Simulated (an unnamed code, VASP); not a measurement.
One calculation of Te2Mo, two programs

```
Mo Te
1.0
     3.49535    0.00000    0.00000
    -1.74768    3.02707    0.00000
     0.00000    0.00000   13.69062
Mo Te
2 4
Direct
  0.66667 0.33333 0.25012
  0.33333 0.66667 0.74988
  0.33333 0.66667 0.38288
  0.66667 0.33333 0.88265
  0.33333 0.66667 0.11735
  0.66667 0.33333 0.61712
```

Alike in both runs: task relaxation of cell and atoms; functional PBE; dispersion D3(BJ); k mesh 9 × 9 × 2; occupations gaussian, width 0.02 eV; no spin polarisation.

|  | VASP | unnamed code |
| --- | --- | --- |
| version | VASP 6.6.1 | unnamed code |
| potentials or method | VASP PAW PBE potentials, release 64 (Mo_sv, Te) | scalar-relativistic, plane waves, PAW |
| plane-wave cutoff (eV) | 500 | 420 |
| valence electrons in the cell | 52 | 92 |

The unnamed code gave:

| Property | Result |
| --- | --- |
| gap on the k mesh at the Fermi level, each at its own relaxed structure (eV) | 0.67 |
| relaxed volume (Å³/atom) | 24.14 |
| relaxed length of the cell vector where the two differ most in proportion (Å) | 13.691 |

What did VASP give for the same quantities?

gap on the k mesh at the Fermi level, each at its own relaxed structure (eV): 0.66; relaxed volume (Å³/atom): 24.15; relaxed length of the cell vector where the two differ most in proportion (Å): 13.694.

VASP's potentials hold 52 valence electrons a cell and the unnamed code's 92, so a difference there can come from the potentials and not from the codes. The unnamed code's warnings: relaxed geometry near dispersion switch.

Neither program's run includes spin-orbit coupling.

Cost of the runs:

- unnamed code: 15 s of wall time on 1 thread of an Intel Xeon 6975P-C (Granite Rapids), started by `dft run input.yaml --threads 1 --pin off --max-ram 2560MiB --backend cpu --events-out ev --progress --plain --runs-dir out`.

Each time is that of a single run on a host shared with other jobs, which can slow it. The unnamed code's time covers its whole relaxation, of 2 steps. The unnamed code was a development build.
